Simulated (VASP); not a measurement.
## B17HN18 (a cell with a defect): electric field gradients with PBE

System: B17HN18 (a cell with a defect).

```
B N H
1.0
     7.46503    0.00000    0.00000
    -3.73252    6.46491    0.00000
     0.00000    0.00000    6.49548
B N H
17 18 1
Direct
  0.12576 0.20544 0.25055
  0.20699 0.12442 0.75357
  0.12562 0.53841 0.24939
  0.21002 0.45879 0.74789
  0.12556 0.87212 0.25021
  0.20716 0.79237 0.74925
  0.45893 0.20555 0.25087
  0.53876 0.12408 0.75385
  0.45916 0.53865 0.25003
  0.45916 0.87194 0.24968
  0.54251 0.79313 0.74816
  0.79233 0.20547 0.24968
  0.87522 0.12900 0.74937
  0.79214 0.53850 0.24982
  0.87151 0.46044 0.74850
  0.79212 0.87183 0.24909
  0.87456 0.79378 0.74830
  0.09670 0.23615 0.74941
  0.23619 0.09450 0.25197
  0.09602 0.56918 0.74778
  0.23636 0.42783 0.24980
  0.09653 0.90267 0.74986
  0.23641 0.76125 0.24954
  0.42357 0.22497 0.76144
  0.56966 0.09462 0.25034
  0.42628 0.57913 0.74670
  0.56968 0.42788 0.25078
  0.42973 0.90237 0.74946
  0.56988 0.76140 0.24889
  0.76280 0.23767 0.75048
  0.90295 0.09455 0.24938
  0.76812 0.57619 0.74727
  0.90308 0.42791 0.24947
  0.76584 0.90674 0.74896
  0.90310 0.76132 0.24881
  0.50955 0.38498 0.76176
```

| Property | Result |
| --- | --- |
| Program | VASP 6.6.1 |
| Task | electric field gradients |
| Functional | PBE |
| Potentials or basis | VASP PAW PBE potentials, release 64 (B, N, H) |
| Cutoff | 520 eV |
| k mesh | 2 × 2 × 2, shifted |
| Occupations | fermi-dirac, width 0.01 eV |
| Spin | collinear spin |
| Fixed moment | 2 μB |
| Dipole correction | no |
| Further INCAR settings | LREAL = Auto; ALGO = Normal; EDIFF = 1e-08; NBANDS = 99 |

- Pressure: 10.0 GPa
- Largest force: 0.605 eV/Å
- Net moment: 2.00 μB per cell
- Site moments: B -0.00, +0.00, +0.01, -0.01 (each value once); N +0.06, +0.01, +0.09, +0.47, +0.02, +0.08, +0.45, +0.07 (each value once); H +0.01 μB
- Largest electric field gradient by atom: B +35.3, +34.8, +35.5, +33.1, +35.4, +34.3, +35.6, +34.6, +35.7, +34.1, +35.0, +33.3, +34.7 (each value once); N +9.9, +5.6, -8.4, +9.0, +5.9, +7.3, +6.2, +35.4, +6.4, +9.7, +10.9, -26.4, +5.1, +10.6 (each value once); H +27.0 V/Å²
- Valence electrons inside the program's atomic spheres: B 2.21, 2.25, 2.23, 2.20, 2.26 (each value once); N 4.04, 4.01, 4.07, 3.88, 4.03, 3.86 (each value once); H 0.70

Forces in eV/Å, atoms in the order of the input:
```
B   -0.209  0.095 -0.002
B    0.022 -0.016 -0.037
B   -0.194  0.155 -0.001
B   -0.020 -0.244  0.004
B   -0.174  0.070 -0.005
B    0.291 -0.386 -0.005
B   -0.185  0.138  0.006
B    0.355 -0.008 -0.041
B   -0.163  0.104 -0.001
B   -0.221  0.108 -0.003
B    0.524  0.144  0.003
B   -0.190  0.090  0.000
B    0.138 -0.385  0.014
B   -0.242  0.126 -0.009
B   -0.135 -0.209 -0.023
B   -0.151  0.106 -0.005
B   -0.391 -0.358 -0.015
N   -0.070  0.261  0.011
N    0.181 -0.089 -0.015
N   -0.192  0.400  0.015
N    0.176 -0.096  0.001
N   -0.003  0.042  0.019
N    0.185 -0.104  0.004
N    0.056  0.140 -0.013
N    0.188 -0.107 -0.005
N    0.021 -0.046 -0.029
N    0.195 -0.109 -0.013
N   -0.346  0.095  0.019
N    0.154 -0.131  0.012
N   -0.225  0.023 -0.007
N    0.185 -0.069  0.009
N    0.496  0.346 -0.001
N    0.186 -0.111  0.005
N   -0.292  0.203  0.004
N    0.169 -0.098  0.028
H   -0.117 -0.081  0.075
```

Stress tensor (GPa, compression positive):
```
11.54  0.10 -0.01
 0.10 15.09 -0.01
-0.01 -0.01  3.33
```

Electric field gradients, principal values (V/Å²):
| atom | least | middle | greatest (by size) |
| --- | --- | --- | --- |
| 1 B | -17.144 | -18.179 | 35.323 |
| 2 B | -15.177 | -19.584 | 34.761 |
| 3 B | -17.113 | -18.340 | 35.453 |
| 4 B | -13.222 | -19.896 | 33.118 |
| 5 B | -17.454 | -17.938 | 35.392 |
| 6 B | -16.390 | -17.905 | 34.295 |
| 7 B | -17.448 | -18.112 | 35.560 |
| 8 B | -14.359 | -20.198 | 34.558 |
| 9 B | -17.158 | -18.568 | 35.726 |
| 10 B | -17.042 | -18.367 | 35.409 |
| 11 B | -13.818 | -20.300 | 34.118 |
| 12 B | -17.286 | -18.051 | 35.337 |
| 13 B | -16.873 | -18.087 | 34.960 |
| 14 B | -17.417 | -18.227 | 35.644 |
| 15 B | -13.737 | -19.517 | 33.253 |
| 16 B | -17.171 | -18.187 | 35.358 |
| 17 B | -14.796 | -19.857 | 34.653 |
| 18 N | -4.033 | -5.868 | 9.901 |
| 19 N | -2.663 | -2.985 | 5.648 |
| 20 N | 3.594 | 4.840 | -8.434 |
| 21 N | -2.649 | -2.955 | 5.605 |
| 22 N | -3.254 | -5.726 | 8.980 |
| 23 N | -2.835 | -3.107 | 5.943 |
| 24 N | -2.293 | -4.972 | 7.265 |
| 25 N | -3.004 | -3.148 | 6.152 |
| 26 N | -7.075 | -28.282 | 35.357 |
| 27 N | -3.080 | -3.345 | 6.425 |
| 28 N | -2.358 | -7.339 | 9.697 |
| 29 N | -2.584 | -3.014 | 5.598 |
| 30 N | -4.376 | -6.502 | 10.878 |
| 31 N | -2.656 | -2.933 | 5.589 |
| 32 N | 5.646 | 20.798 | -26.444 |
| 33 N | -2.490 | -2.576 | 5.067 |
| 34 N | -2.456 | -8.184 | 10.640 |
| 35 N | -2.668 | -2.900 | 5.568 |
| 36 H | -11.793 | -15.220 | 27.012 |

Run time: 13 min on 4 MPI ranks on Oxide Virtual Turin-like Processor (shared host), peak memory 0.46 GiB a rank.

Caveat: the k points lie up to 0.49 Å⁻¹ apart; without QUAD_EFG the Cq values of the log hold for a quadrupole moment of 1 mb, not for the nuclei; the total moment is fixed, so each spin has its own Fermi level and the state may be an excited one.
